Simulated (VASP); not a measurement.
A run of VASP 6.6.1:

INCAR

```
SYSTEM = Zn
ALGO     = Normal         ! electronic algorithm
EDIFF    = 1E-6           ! SCF threshold, eV
ENCUT    = 520            ! plane-wave cutoff, eV
GGA      = PE             ! functional
ISIF     = 2              ! what is computed and relaxed
ISMEAR   = -1             ! smearing method
LASPH    = .True.         ! aspherical terms in the spheres
LCHARG   = .True.         ! write CHGCAR
LELF     = .True.         ! ELF
LREAL    = .False.        ! projectors in reciprocal space
LVHAR    = .True.       
LWAVE    = .False.        ! write WAVECAR
NBANDS   = 19             ! bands
NELM     = 60             ! most SCF steps
PREC     = Accurate       ! precision mode
SIGMA    = 0.05           ! smearing width, eV
```

The input KPOINTS:

```
k-points
0
Gamma
  18 18 18
  0 0 0
```

Contents of POSCAR:

```
Zn
1.0
   -2.2622729241      2.2622729241      1.1471950589
    2.2622729241     -2.2622729241      1.1471950589
    2.2622729241      2.2622729241     -1.1471950589
Zn
2
Direct
   -0.3750000000     -0.1250000000     -0.2500000000
    0.3750000000      0.1250000000      0.2500000000
```

Potentials or basis: VASP PAW PBE potentials, release 64 (Zn).

Command:

```console
$ cat potpaw_PBE.64/Zn/POTCAR > POTCAR
$ mpirun -np 1 vasp_std > vasp.out
```

Hardware: 1 thread of Intel(R) Xeon(R) 6975P-C (Granite Rapids) (shared host).

Task: Estimate the wall time of this run.

Result: Wall time 92 s on 1 thread of Intel(R) Xeon(R) 6975P-C (Granite Rapids), on a shared host, peak memory 0.29 GiB. Counts: scf iterations 11, k points 480.
